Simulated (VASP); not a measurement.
The system is Si4C3.

```xyz
7
Lattice="4.5550 0.0000 0.0000 0.0000 4.5550 0.0000 0.0000 0.0000 4.5550" Properties=species:S:1:pos:R:3 pbc="T T T"
Si    3.4162    3.4162    1.1387
Si    1.1387    1.1387    1.1387
Si    3.4162    1.1387    3.4162
Si    1.1387    3.4162    3.4162
C     2.2775    0.0000    2.2775
C     0.0000    2.2775    2.2775
C     2.2775    2.2775    0.0000
```

This cell differs from its parent crystal: atoms taken out.

| Quantity | Value |
| --- | --- |
| Program | VASP 6.6.1 |
| Task | relaxation of cell and atoms |
| Functional | PBE |
| Potentials or basis | VASP PAW PBE potentials, release 64 (Si, C) |
| Cutoff | 600 eV |
| k mesh | 4 × 4 × 4 |
| Occupations | gaussian, width 0.2 eV |
| Spin | no spin polarisation |

At the start: pressure -16.1 GPa; volume 13.50 Å³/atom.

Q: Where does the relaxation end?

A: Over 6 steps the energy falls by 92.5 meV/atom and the volume is 11.82 Å³/atom (-12.5 %); space group P-43m (No. 215, to 0.1 Å) before and after.

Step by step:
```
step  energy change (eV)  largest force (eV/Å)  pressure (GPa)  volume (Å³)
   1              0.0000                0.6283          -16.11        94.51
   2             -0.3038                1.1355           15.86        77.13
   3             -0.6314                0.3150           -0.53        83.74
   4             -0.6313                0.3376           -0.12        83.54
   5             -0.6449                0.1375            0.11        83.04
   6             -0.6472                0.0118            0.25        82.74
```

Final structure:
```
Si C
1.0
     4.35748    0.00000    0.00000
     0.00000    4.35748    0.00000
     0.00000    0.00000    4.35748
Si C
4 3
Direct
  0.75080 0.75080 0.24920
  0.24920 0.24920 0.24920
  0.75080 0.24920 0.75080
  0.24920 0.75080 0.75080
  0.50000 0.00000 0.50000
  0.00000 0.50000 0.50000
  0.50000 0.50000 0.00000
```

Caveat: the cell differs from its parent crystal (atoms taken out).

Time and hardware: the PBE cell relaxation behind this (7 atoms in its input) needed 2 min (wall time) on one MPI rank of Intel Xeon 8481C. Command: `mpirun -np 1 vasp_std > vasp.out`. The host was shared, so the time is rough.
